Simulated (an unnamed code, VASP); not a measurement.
**Pt in VASP and in the unnamed code**

The input INCAR:

```
  ALGO = Normal
  EDIFF = 1E-6
  ENCUT = 520
  GGA_COMPAT = False
  ISIF = 2
  ISMEAR = -1
  LASPH = True
  LCHARG = True
  LMAXMIX = 4
  LORBIT = 11
  LORBMOM = True
  LREAL = False
  LSORBIT = True
  LVHAR = True
  LWAVE = False
  MAGMOM = 0 0 0
  NBANDS = 21
  NELM = 150
  PREC = Accurate
  SIGMA = 0.1
```

The input KPOINTS:

```
k-points
0
Gamma
  14 14 14
```

POSCAR

```
Pt
1.0
    0.0000000000      1.9474302067      1.9474302067
    1.9474302067      0.0000000000      1.9474302067
    1.9474302067      1.9474302067      0.0000000000
Pt
1
Direct
    0.0000000000      0.0000000000      0.0000000000
```

Input for the unnamed code:

```yaml
crystal:
  lattice:
    - [0.0, 1.9474302067, 1.9474302067]
    - [1.9474302067, 0.0, 1.9474302067]
    - [1.9474302067, 1.9474302067, 0.0]
  atoms:
    - { symbol: Pt, position: [0.0, 0.0, 0.0] }
hamiltonian:
  xc: lda
  pseudopotentials:
    kind: paw_fr
    paw:
      Pt: "pseudopotentials/Pt.paw"
basis:
  ecutwfc: 420
  fft_grid_basis: typed
kpoints:
  mp_grid: { grid: [14, 14, 14], shift: [0, 0, 0] }
magnetization:
  noncollinear: true
  spin_orbit: true
scf:
  occupations: { method: fermi_dirac, width: 0.1 }
```

Alike in both runs: task single point; functional LDA; k mesh 14 × 14 × 14; occupations fermi-dirac, width 0.1 eV; non-collinear spin, spin-orbit coupling.

|  | VASP | unnamed code |
| --- | --- | --- |
| version | VASP 6.6.1 | unnamed code |
| potentials or method | VASP PAW LDA potentials, release 64 (Pt), cutoff 520 eV | plane waves (420 eV) with PAW, fully relativistic with spin-orbit coupling |
| valence electrons in the cell | 10 | 18 |

```tsv
	VASP	unnamed code	unnamed code less VASP
net moment per atom (μB)	0.00	0.00	0.000
```

LDA's correlation is that of Perdew and Zunger in VASP and of Perdew and Wang (1992) in the unnamed code. VASP's potentials hold 10 valence electrons a cell and the unnamed code's 18, so a difference there can come from the potentials and not from the codes.
